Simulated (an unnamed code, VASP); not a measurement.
**VO2: VASP beside the unnamed code**

```
V O
1.0
     4.50720    0.00000    0.00000
     0.00000    4.50720    0.00000
     0.00000    0.00000    3.04445
V O
2 4
Cartesian
  2.2536 2.2536 1.5222
  0.0000 0.0000 0.0000
  0.9031 3.6041 1.5222
  3.6041 0.9031 1.5222
  3.1567 3.1567 0.0000
  1.3505 1.3505 0.0000
```

Alike in both runs: task single point; functional PBE; k mesh 6 × 6 × 9; occupations gaussian, width 0.011 eV; collinear spin.

|  | VASP | unnamed code |
| --- | --- | --- |
| version | VASP 6.6.1 | unnamed code |
| potentials or method | VASP PAW PBE potentials, release 64 (V_sv, O) | unnamed-code PAW |
| plane-wave cutoff (eV) | 600 | 420 |
| valence electrons in the cell | 50 | 50 |

```tsv
	VASP	unnamed code	unnamed code less VASP
gap on the k mesh at the Fermi level (eV)	none	none	-
pressure (GPa)	-8.7	-9.1	-0.39
traceless stress, the component that is largest in VASP (GPa)	-12.97	-13.11	-0.147
rms of the force components (eV/Å)	0.094	0.093	-0.0013
net moment per atom (μB)	0.33	0.33	0.000
size of the moment on the site where the two differ most (μB)	1.08	0.86	-0.226
```

Site moments also hang on the region over which each program counts them. Atom by atom the forces differ by 0.001 eV/Å (rms over components). A gap of «none» marks a metal or a gap that the smearing closes. The functional is the same, so the differences come from potentials, cutoffs and numerics.

Time and hardware:

- unnamed code: 20 s of wall time on 2 threads of an Intel Xeon at 2.5 GHz (Skylake/Cascade Lake), started by `dft run input.yaml --threads 2 --pin off --max-ram 5632MiB --backend cpu --events-out ev --progress --plain --runs-dir out`.

Each time is that of a single run on a shared host, so it is rough. A run may also have computed things that aren't shown. The unnamed code was a development build.
